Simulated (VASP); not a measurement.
The system is Tc3Pd.

```
Tc Pd
1.0
     3.86000    0.00000    0.00000
     0.00000    3.86000    0.00000
     0.00000    0.00000    3.86000
Tc Pd
3 1
Direct
  0.00000 0.00000 0.00000
  0.00000 0.50000 0.50000
  0.50000 0.00000 0.50000
  0.50000 0.50000 0.00000
```

| Property | Result |
| --- | --- |
| Program | VASP 6.6.1 |
| Task | relaxation of volume and atoms at fixed shape |
| Functional | LDA |
| Potentials or basis | VASP PAW LDA potentials, release 64 (Tc_pv, Pd) |
| Cutoff | 500 eV |
| k mesh | 5 × 5 × 5 |
| Occupations | fermi-dirac, width 0.1 eV |
| Spin | no spin polarisation |

At the start: pressure -12.5 GPa; volume 14.38 Å³/atom.

Question: How do energy, volume and symmetry change on relaxing?

Answer: Over 4 steps the energy falls by 24.2 meV/atom and the volume is 13.79 Å³/atom (-4.1 %); space group Pm-3m (No. 221, to 0.1 Å) before and after.

Step by step:
| step | energy change (eV) | largest force (eV/Å) | pressure (GPa) | volume (Å³) |
| --- | --- | --- | --- | --- |
| 1 | 0.0000 | 0.0000 | -12.49 | 57.51 |
| 2 | 0.8661 | 0.0000 | 53.69 | 48.68 |
| 3 | -0.0967 | 0.0000 | -0.71 | 55.24 |
| 4 | -0.0969 | 0.0000 | -0.11 | 55.14 |

Final structure:
```
CELL_PARAMETERS angstrom
3.80624 0.00000 0.00000
0.00000 3.80624 0.00000
0.00000 0.00000 3.80624
ATOMIC_POSITIONS crystal
Tc 0.00000 0.00000 0.00000
Tc 0.00000 0.50000 0.50000
Tc 0.50000 0.00000 0.50000
Pd 0.50000 0.50000 0.00000
```

Run time: the LDA cell relaxation behind this (4 atoms in its input) took 60 s of wall time on one MPI rank of Intel Xeon 8481C. Command: `mpirun -np 1 vasp_std > vasp.out`. The host was shared with other jobs, which can slow a run.
